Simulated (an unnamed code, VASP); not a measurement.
## Cu in VASP and in the unnamed code

```
Cu
1.0
     2.56795    0.00000    0.00000
    -1.28398    2.22391    0.00000
     0.00000    0.00000    4.19339
Cu
2
Direct
  0.00000 0.00000 0.00000
  0.33333 0.66667 0.50000
```

Alike in both runs: functional PBE; k mesh 18 × 18 × 10; occupations gaussian, width 0.1 eV; no spin polarisation.

The unnamed code relaxed the structure, and its values are those at the end. VASP's run is a single point on that final structure, the one shown.

```csv
,VASP,unnamed code
version,VASP 6.6.1,unnamed code
potentials or method,"VASP PAW PBE potentials, release 64 (Cu)","scalar-relativistic, plane waves, PAW"
plane-wave cutoff (eV),520,420
valence electrons in the cell,22,38
```

The unnamed code gave:

```
gap on the k mesh at the Fermi level (eV) : none
pressure (GPa)                            : 0.0
```

What did VASP give for the same quantities?

gap on the k mesh at the Fermi level (eV): none; pressure (GPa): 1.3.

A gap of «none» marks a metal or a gap that the smearing closes. The functional is the same, so the differences come from potentials, cutoffs and numerics. VASP's potentials hold 22 valence electrons a cell and the unnamed code's 38, so a difference there can come from the potentials and not from the codes.

Time and hardware:

|  | VASP | unnamed code |
| --- | --- | --- |
| wall time | not given | 73 s |
| run on | 1 core | 1 thread |
| processor | Intel Xeon 6975P-C (Granite Rapids) | Intel Xeon at 2.5 GHz (Skylake/Cascade Lake) |
| launch command | `mpirun -np 1 vasp_std > vasp.out` | `dft run input.yaml --threads 1 --pin off --max-ram 2560MiB --backend cpu --events-out ev --progress --plain --runs-dir out` |

Each time is that of a single run on a shared host, so it is rough. The unnamed code's time covers its whole relaxation, of 4 steps. The unnamed code was a development build. These times show the scale of the cost.
